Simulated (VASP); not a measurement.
The system is SnO.

```
Sn O
1.0
     3.88849    0.00000    0.00000
     0.00000    3.88849    0.00000
     0.00000    0.00000    4.98276
Sn O
2 2
Direct
  0.50000 0.00000 0.76463
  0.00000 0.50000 0.23537
  0.00000 0.00000 0.00000
  0.50000 0.50000 0.00000
```

Base run:

| Quantity | Value |
| --- | --- |
| Program | VASP 6.6.1 |
| Functional | r2SCAN |
| Potentials or basis | VASP PAW PBE potentials, release 64 (Sn_d, O) |
| Cutoff | 520 eV |
| k mesh | 7 × 7 × 6 |
| Occupations | fermi-dirac, width 0.05 eV |
| Spin | no spin polarisation |

Its results: band gap on the k mesh 0.73 eV (least direct gap 2.31 eV); pressure -4.9 GPa; largest force 0.760 eV/Å.

Task: The run is repeated on the same cell with these changes: functional from r2SCAN to revPBE; potentials or basis from VASP PAW PBE potentials, release 64 (Sn_d, O) to VASP PAW PBE potentials, release 64 (Sn_d, O_h); cutoff from 520 eV to 1340 eV. What comes out?

Result: Band gap on the k mesh 0.58 eV (least direct gap 1.99 eV); pressure 0.3 GPa; largest force 0.196 eV/Å.

Caveats: semilocal functionals underestimate gaps, and a narrow one can read as zero; the PAW data sets were made with another functional, which shifts forces and pressure a little; spin-orbit coupling is left out, which moves the levels of the heavy elements; the cell stands under tension (at least some runs).

A k mesh can miss the band edges.

Wall times with 4 atoms in the input: r2SCAN single point, 1.9 min on one MPI rank of Intel Xeon 6975P-C (Granite Rapids); revPBE single point, 2.6 min on one MPI rank of AMD EPYC 9R45 (Zen 5). Launch command: `mpirun -np 1 vasp_std > vasp.out`. The times give a sense of scale, and aren't a controlled comparison. The hosts were shared with other jobs, which can slow a run.
